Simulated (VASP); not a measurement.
A run of VASP 6.6.1:

File INCAR:

```
PREC     = Accurate       # precision mode
ENCUT    = 520            # plane-wave cutoff, eV
EDIFF    = 1E-6           # SCF threshold, eV
ISMEAR   = 0              # smearing method
SIGMA    = 0.15           # smearing width, eV
LREAL    = False          # projectors in reciprocal space
LASPH    = True           # aspherical terms in the spheres
NELM     = 100            # most SCF steps
ALGO     = Normal         # electronic algorithm
ISIF     = 2              # what is computed and relaxed
LWAVE    = False          # write WAVECAR
LCHARG   = False          # write CHGCAR
GGA      = PE             # functional
IVDW     = 12             # dispersion correction
NBANDS   = 49             # bands
```

KPOINTS

```
Automatic mesh
0
Gamma
  14 14 3
```

File POSCAR:

```
MoS2
1.0
   -1.5671157456     -2.7143240927      0.0000000000
    1.5671157456     -2.7143240927      0.0000000000
    0.0000000000     -4.9762608366     18.5649660373
Mo S
3 6
Direct
    0.2648991673      0.2648991673      0.8019281811
    0.1863014054      0.1863014054      0.1603984668
    0.2256002864      0.2256002864      0.4811633240
    0.4798056131      0.4798056131      0.5674847857
   -0.4808955060     -0.4808955060      0.8882496429
    0.4405067322      0.4405067322      0.2467199285
    0.9320960787      0.9320960787      0.0740770051
   -0.0286050404     -0.0286050404      0.3948418623
    0.0106938405      0.0106938405      0.7156067194
```

Potentials or basis: VASP PAW PBE potentials, release 64 (Mo_sv, S).

The run is started by

```bash
$ cat potpaw_PBE.64/Mo_sv/POTCAR potpaw_PBE.64/S/POTCAR > POTCAR
$ mpirun -np 1 vasp_std > vasp.out
```

Hardware: 1 thread of Intel(R) Xeon(R) 6975P-C (Granite Rapids) (shared host).

Problem. How long does it take, and how much memory?

Solution. It took 12 min on 1 thread of Intel(R) Xeon(R) 6975P-C (Granite Rapids), with other jobs on the host, peak memory 0.93 GiB. Counts: scf iterations 18, k points 162.
